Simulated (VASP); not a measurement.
**CsCl: single point with PBEsol**

CsCl:

```xyz
2
Lattice="0.0000 3.6504 3.6504 3.6504 0.0000 3.6504 3.6504 3.6504 0.0000" Properties=species:S:1:pos:R:3 pbc="T T T"
Cs    0.0000    0.0000    0.0000
Cl    3.6504    3.6504    3.6504
```

This cell differs from its parent crystal: strain +0.040 along x and y, +0.040 along z.

```json
{
  "Program": "VASP 6.6.1",
  "Task": "single point",
  "Functional": "PBEsol",
  "Potentials or basis": "VASP PAW PBE potentials, release 64 (Cs_sv, Cl)",
  "Cutoff": "500 eV",
  "k mesh": "6 × 6 × 6",
  "Occupations": "gaussian, width 0.05 eV",
  "Spin": "no spin polarisation",
  "Dipole correction": "no",
  "Further INCAR settings": "ALGO = Normal; EDIFF = 1e-06; NBANDS = 15"
}
```

The pressure is -1.6 GPa and the band gap on the k mesh is 4.48 eV, direct.

Levels at points of the mesh, in eV from the valence-band top:
| k point | band 5 | band 6 | band 7 | band 8 | band 9 | band 10 | band 11 | band 12 |
| --- | --- | --- | --- | --- | --- | --- | --- | --- |
| (0.00, 0.00, 0.00) | -5.95 | 0.00 | 0.00 | 0.00 | 4.48 | 6.87 | 6.87 | 6.87 |
| (0.50, 0.00, 0.00) | -5.97 | -0.51 | -0.25 | -0.25 | 6.56 | 7.26 | 8.26 | 8.26 |
| (0.50, 0.50, 0.00) | -6.06 | -0.07 | -0.02 | -0.02 | 5.50 | 6.80 | 8.49 | 8.56 |

Run time: 52 s on 1 thread of Intel Xeon 8259CL, with other jobs on the host, peak memory 0.24 GiB.

Caveat: the cell differs from its parent crystal (strain +0.040 along x and y, +0.040 along z); the PAW data sets were made with another functional, which shifts forces and pressure a little; spin-orbit coupling is left out, which moves the levels of the heavy elements.
